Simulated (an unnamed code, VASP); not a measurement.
# Hf: VASP beside the unnamed code

```
CELL_PARAMETERS angstrom
3.20461 0.00000 0.00000
-1.60231 2.77528 0.00000
0.00000 0.00000 27.67118
ATOMIC_POSITIONS crystal
Hf 0.66667 0.33333 0.27104
Hf 0.33333 0.66667 0.36262
Hf 0.66667 0.33333 0.45421
Hf 0.33333 0.66667 0.54579
Hf 0.66667 0.33333 0.63738
Hf 0.33333 0.66667 0.72896
```

Alike in both runs: task single point; functional PBE; k mesh 12 × 12 × 1; occupations gaussian, width 0.1 eV; no spin polarisation.

```csv
,VASP,unnamed code
version,VASP 6.6.1,unnamed code
potentials or method,"VASP PAW PBE potentials, release 64 (Hf_pv)","scalar-relativistic, plane waves, PAW"
plane-wave cutoff (eV),520,420
valence electrons in the cell,60,156
```

```csv
,VASP,unnamed code,unnamed code less VASP
gap on the k mesh at the Fermi level (eV),none,none,-
rms of the force components (eV/Å),0.335,0.325,-0.0100
```

Atom by atom the forces differ by 0.012 eV/Å (rms over components). A gap of «none» marks a metal or a gap that the smearing closes. VASP's potentials hold 60 valence electrons a cell and the unnamed code's 156, so a difference there can come from the potentials and not from the codes. The unnamed code's warnings: xc potential rough in thin density.

Neither program's run includes spin-orbit coupling.

Time and hardware:

- unnamed code: 15 s of wall time on 4 threads of an Arm Neoverse V2, started by `dft run input.yaml --threads 4 --pin off --max-ram 8192MiB --backend cpu --events-out ev --progress --plain --runs-dir out`.

Each time is that of a single run on a shared host, so it is rough. A run may also have computed things that aren't shown. The unnamed code was a development build.
